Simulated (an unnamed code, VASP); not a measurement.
## Two plane-wave programs on SiPtPb3

File INCAR:

```
ALGO = Normal ; EDIFF = 1E-6
ENCUT = 500 ; GGA = PE
GGA_COMPAT = F ; ISIF = 2
ISMEAR = 0 ; LASPH = T
LCHARG = T ; LELF = T
LREAL = F ; LVHAR = T
LWAVE = F ; NBANDS = 36
NELM = 120 ; PREC = Accurate
SIGMA = 0.1
```

The input KPOINTS:

```
k-points
0
Gamma
  4 4 4
```

File POSCAR:

```
SiPtPb3
1.0
    5.3884502497      0.0000000000      0.0000000000
    0.0000000000      5.3884502497      0.0000000000
    0.0000000000      0.0000000000      5.3884502497
Si Pt Pb
1 1 3
Direct
    0.0000000000      1.0000000000      0.0000000000
    0.5000000000      0.5000000000      0.5000000000
    1.0000000000      0.5000000000      0.5000000000
    0.5000000000      1.0000000000      0.5000000000
    0.5000000000      0.5000000000      1.0000000000
```

Input for the unnamed code:

```yaml
crystal:
  lattice:
    - [5.3884502497, 0.0, 0.0]
    - [0.0, 5.3884502497, 0.0]
    - [0.0, 0.0, 5.3884502497]
  atoms:
    - { symbol: Si, position: [0.0, 1.0, 0.0] }
    - { symbol: Pt, position: [0.5, 0.5, 0.5] }
    - { symbol: Pb, position: [1.0, 0.5, 0.5] }
    - { symbol: Pb, position: [0.5, 1.0, 0.5] }
    - { symbol: Pb, position: [0.5, 0.5, 1.0] }
basis:
  ecutwfc: 420
kpoints:
  mp_grid: { grid: [4, 4, 4] }
hamiltonian:
  xc: pbe
scf:
  occupations: { method: gaussian, width: 0.1 }
output:
  forces: true
  stress: true
  eigenvalues: true
```

Alike in both runs: task single point; functional PBE; k mesh 4 × 4 × 4; occupations gaussian, width 0.1 eV; no spin polarisation.

```csv
,VASP,unnamed code
version,VASP 6.6.1,unnamed code
potentials or method,"VASP PAW PBE potentials, release 64 (Si, Pt, Pb_d)","scalar-relativistic, plane waves, PAW"
plane-wave cutoff (eV),500,420
valence electrons in the cell,56,64
```

|  | VASP | unnamed code | unnamed code less VASP |
| --- | --- | --- | --- |
| gap on the k mesh at the Fermi level (eV) | none | none | - |
| pressure (GPa) | 0.4 | 0.4 | +0.05 |

A gap of «none» marks a metal or a gap that the smearing closes. With one functional, cell and mesh, what is left measures potentials, basis and numerics. VASP's potentials hold 56 valence electrons a cell and the unnamed code's 64, so a difference there can come from the potentials and not from the codes.

Spin-orbit coupling is off throughout.

How long it took:

|  | unnamed code | VASP |
| --- | --- | --- |
| wall time | 4.4 s | not given |
| run on | 1 thread | 1 core |
| processor | Arm Neoverse V2 | Intel Xeon 6975P-C (Granite Rapids) |
| launch command | `dft run input.yaml --threads 1 --pin off --max-ram 2560MiB --backend cpu --events-out ev --progress --plain --runs-dir out` | `mpirun -np 1 vasp_std > vasp.out` |

Each run was timed once on a shared host, so it is rough. A run may also have computed things that aren't shown. The unnamed code was a development build.
